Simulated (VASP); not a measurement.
Input of a VASP 6.6.1 run:

INCAR

```
ALGO = Normal ; DIPOL = 0.5 0.5 0.500
EDIFF = 1E-6 ; ENCUT = 400
GGA = PS ; GGA_COMPAT = False
IDIPOL = 3 ; ISIF = 2
ISMEAR = 1 ; LASPH = True
LCHARG = True ; LDIPOL = True
LELF = True ; LREAL = False
LVACPOTAV = True ; LVHAR = True
LWAVE = False ; NBANDS = 16
NELM = 120 ; NELMDL = -8
PREC = Accurate ; SIGMA = 0.1
```

File KPOINTS:

```
k-points
0
Gamma
  13 13 1
```

POSCAR

```
Al
1.0
    2.8389975700      0.0000000000      0.0000000000
    1.4194987850      2.4586440170      0.0000000000
    0.0000000000      0.0000000000     25.2721272360
Al
5
Direct
    0.6666666667      0.6666666667      0.3165542784
    0.0000000000      0.0000000000      0.4082771392
    0.3333333333      0.3333333333      0.5000000000
    0.6666666667      0.6666666667      0.5917228608
    0.0000000000      0.0000000000      0.6834457216
```

Potentials or basis: VASP PAW PBE potentials, release 64 (Al).

The run is started by

```sh
$ cat potpaw_PBE.64/Al/POTCAR > POTCAR
$ mpirun -np 1 vasp_std > vasp.out
```

Q: Estimate the band gap on the k mesh.

A: Zero (an odd number of electrons rules out a gap without spin polarisation).

Q: Predict the largest force.

A: 0.108 eV/Å.

Forces in eV/Å, atoms in the order of the input:
```
Al   0.000  0.000 -0.108
Al   0.000  0.000  0.075
Al   0.000  0.000  0.000
Al   0.000  0.000 -0.075
Al   0.000  0.000  0.108
```

Caveat: the PAW data sets were made with another functional, which shifts forces and pressure a little.

The PBEsol single point behind this (5 atoms in its input) needed 74 s of wall time on one MPI rank of Intel Xeon 8481C. The host was shared with other jobs.
